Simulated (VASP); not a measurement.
# Os (Fd-3m) in VASP: further runs, part 3 of 3

VASP 6.6.1.

### 5 Single point, r2SCAN (23.53 Å³/atom)

This run uses another cell than the first one, of 23.53 Å³/atom.

Input file POSCAR:

```
Os
1.0
    0.0000000000      2.8654361402      2.8654361402
    2.8654361402      0.0000000000      2.8654361402
    2.8654361402      2.8654361402      0.0000000000
Os
2
Direct
    0.1250000000      0.1250000000      0.1250000000
    0.8750000000      0.8750000000      0.8750000000
```

Input file INCAR.step1:

```
SYSTEM = Os
ALGO = Normal
EDIFF = 1E-4
ENCUT = 520
GGA = PE
ISMEAR = -1
LASPH = .TRUE.
LCHARG = .FALSE.
LREAL = .FALSE.
LWAVE = .TRUE.
NBANDS = 15
NELM = 100
PREC = Accurate
SIGMA = 0.1
```

Input file INCAR.step2:

```
SYSTEM = Os
ALGO = Normal
EDIFF = 1E-6
ENCUT = 520
ISIF = 2
ISMEAR = -1
ISTART = 1
LASPH = .TRUE.
LCHARG = .FALSE.
LMIXTAU = .TRUE.
LREAL = .FALSE.
LWAVE = .FALSE.
METAGGA = R2SCAN
NBANDS = 15
NELM = 100
PREC = Accurate
SIGMA = 0.1
```

Input file KPOINTS:

```
k-points
0
G
  11 11 11
  0 0 0
```

Potentials or basis: VASP PAW PBE potentials, release 64 (Os).

Launch:

```
$ cat potpaw_PBE.64/Os/POTCAR > POTCAR
$ cp INCAR.step1 INCAR
$ mpirun -np 1 vasp_std > vasp.out
$ cp INCAR.step2 INCAR
$ mpirun -np 1 vasp_std > vasp.out
```

OUTCAR:

```text
SYSTEM = Os
   EDIFF = 1E-6
   ENCUT = 520
   ISIF = 2
   ISMEAR = -1
   ISTART = 1
   LASPH = .TRUE.
   LREAL = .FALSE.
   METAGGA = R2SCAN
   NELM = 100
   PREC = Accurate

 ion  position               nearest neighbor table
   1  0.125  0.125  0.125-   2 2.48   2 2.48   2 2.48   2 2.48
   2  0.875  0.875  0.875-   1 2.48   1 2.48   1 2.48   1 2.48

  LATTYP: Found a face centered cubic cell.
 ALAT       =     5.7308722804

  Lattice vectors:

 A1 = (   0.0000000000,   2.8654361402,   2.8654361402)
[... 621 lines left out ...]

  FORCE on cell =-STRESS in cart. coord.  units (eV):
  Direction    XX          YY          ZZ          XY          YZ          ZX
  --------------------------------------------------------------------------------------
  -------------------------------------------------------------------------------------
  Total       -5.8453038     -5.8453038     -5.8453038      0.0000000      0.0000000     -0.0000000
  in kB     -199.0285941   -199.0285941   -199.0285941      0.0000000      0.0000000     -0.0000000
  external PRESSURE =    -199.0285941 kB  Pullay stress =       0.0000000 kB

 VOLUME and BASIS-vectors are now :
 -----------------------------------------------------------------------------
  energy-cutoff  :      520.00
  volume of cell :       47.05
      direct lattice vectors                 reciprocal lattice vectors
     0.000000000  2.865436140  2.865436140    -0.174493507  0.174493507  0.174493507
     2.865436140  0.000000000  2.865436140     0.174493507 -0.174493507  0.174493507
     2.865436140  2.865436140  0.000000000     0.174493507  0.174493507 -0.174493507

 POSITION                                       TOTAL-FORCE (eV/Angst)
 -----------------------------------------------------------------------------------
      0.71636      0.71636      0.71636         0.000000      0.000000      0.000000
      5.01451      5.01451      5.01451        -0.000000     -0.000000     -0.000000
 -----------------------------------------------------------------------------------
    total drift:                               -0.000000      0.000000      0.000000

  FREE ENERGIE OF THE ION-ELECTRON SYSTEM (eV)
  ---------------------------------------------------
  free  energy   TOTEN  =      -103.2064380907 eV

  energy  without entropy=     -103.1436795425  energy(sigma->0) =     -103.17505882
```

OSZICAR.step1:

```text
N       E                     dE             d eps       ncg     rms          rms(c)
DAV:   1     0.785135687793E+02    0.78514E+02   -0.67888E+03  1680   0.946E+02
DAV:   2    -0.154094560212E+02   -0.93923E+02   -0.79272E+02  1834   0.272E+02
DAV:   3    -0.206284456483E+02   -0.52190E+01   -0.49322E+01  2072   0.546E+01
DAV:   4    -0.206863155258E+02   -0.57870E-01   -0.57576E-01  1960   0.619E+00
DAV:   5    -0.206866640833E+02   -0.34856E-03   -0.34855E-03  2037   0.466E-01    0.113E+01
DAV:   6    -0.199425374937E+02    0.74413E+00   -0.95948E-01  2051   0.755E+00    0.470E+00
DAV:   7    -0.198033729174E+02    0.13916E+00   -0.28270E-01  2107   0.395E+00    0.989E-01
DAV:   8    -0.197900462817E+02    0.13327E-01   -0.19123E-02  1729   0.986E-01    0.170E-01
DAV:   9    -0.197901587203E+02   -0.11244E-03   -0.33639E-04  2016   0.125E-01    0.405E-02
DAV:  10    -0.197901816550E+02   -0.22935E-04   -0.21938E-05   931   0.513E-02
   1 F= -.19790182E+02 E0= -.19757231E+02  d E =-.659012E-01
```

It took 2.2 min on 1 thread of Intel Xeon 8481C, shared host; peak memory 0.19 GiB.

Results:

| Quantity | Value |
| --- | --- |
| Free energy | -103.2064 eV |
| Pressure | -19.9 GPa |
| Band gap on the k mesh | zero (bands 8 and 9 overlap by 0.89 eV) |

Caveat: the cell stands under tension; the PAW data sets were made with another functional, which shifts forces and pressure a little; spin-orbit coupling is left out, which moves the levels of the heavy elements.

### 6 Single point, r2SCAN (19.33 Å³/atom)

This run uses another cell than the first one, of 19.33 Å³/atom.

Input file POSCAR:

```
Os
1.0
    0.0000000000      2.6835766373      2.6835766373
    2.6835766373      0.0000000000      2.6835766373
    2.6835766373      2.6835766373      0.0000000000
Os
2
Direct
    0.1250000000      0.1250000000      0.1250000000
    0.8750000000      0.8750000000      0.8750000000
```

Input file INCAR.step1:

```
SYSTEM = Os
PREC     = Accurate       ! precision mode
ENCUT    = 520            ! plane-wave cutoff, eV
ISMEAR   = -1             ! smearing method
SIGMA    = 0.1            ! smearing width, eV
LREAL    = .FALSE.        ! projectors in reciprocal space
LASPH    = .TRUE.         ! aspherical terms in the spheres
NELM     = 80             ! most SCF steps
NBANDS   = 15             ! bands
GGA      = PE             ! functional
ALGO     = Normal         ! electronic algorithm
EDIFF    = 1E-4           ! SCF threshold, eV
LWAVE    = .TRUE.         ! write WAVECAR
LCHARG   = .FALSE.        ! write CHGCAR
```

Input file INCAR.step2:

```
SYSTEM = Os
PREC     = Accurate       ! precision mode
ENCUT    = 520            ! plane-wave cutoff, eV
EDIFF    = 1E-6           ! SCF threshold, eV
ISMEAR   = -1             ! smearing method
SIGMA    = 0.1            ! smearing width, eV
LREAL    = .FALSE.        ! projectors in reciprocal space
LASPH    = .TRUE.         ! aspherical terms in the spheres
NELM     = 80             ! most SCF steps
ALGO     = Normal         ! electronic algorithm
ISIF     = 2              ! what is computed and relaxed
LWAVE    = .FALSE.        ! write WAVECAR
LCHARG   = .FALSE.        ! write CHGCAR
METAGGA  = R2SCAN         ! meta-GGA
LMIXTAU  = .TRUE.       
NBANDS   = 15             ! bands
ISTART   = 1
```

Input file KPOINTS:

```
regular mesh
0
G
  11 11 11
  0 0 0
```

Potentials or basis: VASP PAW PBE potentials, release 64 (Os).

Launch:

```
$ cat potpaw_PBE.64/Os/POTCAR > POTCAR
$ cp INCAR.step1 INCAR
$ mpirun -np 1 vasp_std > vasp.out
$ cp INCAR.step2 INCAR
$ mpirun -np 1 vasp_std > vasp.out
```

Wall time 86 s (1 thread of Intel Xeon 8481C, shared host); peak memory 0.18 GiB.

The run converged. Its results:

| Item | Value |
| --- | --- |
| Free energy | -103.3806 eV |
| Pressure | 20.5 GPa |
| Band gap on the k mesh | zero (bands 8 and 9 overlap by 1.17 eV) |

Levels at points of the mesh, in eV from the Fermi level:
| k point | band 5 | band 6 | band 7 | band 8 | band 9 | band 10 | band 11 | band 12 |
| --- | --- | --- | --- | --- | --- | --- | --- | --- |
| (0.00, 0.00, 0.00) | -4.17 | -4.17 | -0.61 | -0.61 | -0.61 | 3.12 | 3.12 | 12.41 |

Caveat: the cell stands under pressure; the PAW data sets were made with another functional, which shifts forces and pressure a little; spin-orbit coupling is left out, which moves the levels of the heavy elements.

### 7 Summary

| cell | k mesh | gap on the mesh (eV) | pressure (GPa) |
| --- | --- | --- | --- |
| a = 3.739 Å, angles 60.0°, 2 atoms | 11 × 11 × 11 | none | 35.3 |
| a = 3.902 Å, angles 60.0°, 2 atoms | 16 × 16 × 16 | none | -1.1 |
| a = 3.902 Å, angles 60.0°, 2 atoms | 11 × 11 × 11 | none | -1.1 |
| a = 4.052 Å, angles 60.0°, 2 atoms | 11 × 11 × 11 | none | -19.9 |
| a = 3.795 Å, angles 60.0°, 2 atoms | 11 × 11 × 11 | none | 20.5 |

Alike in all rows: task single point; level r2SCAN; potentials or basis VASP PAW PBE potentials, release 64 (Os); no spin polarisation; cutoff (eV) 520; smearing fermi-dirac 0.1 eV.

Caveats: the PAW data sets were made with another functional, which shifts forces and pressure a little; spin-orbit coupling is left out, which moves the levels of the heavy elements; the cell stands under pressure (at least some runs); the cell stands under tension (at least some runs).

Absolute energies hang on the potentials; compare differences alone.
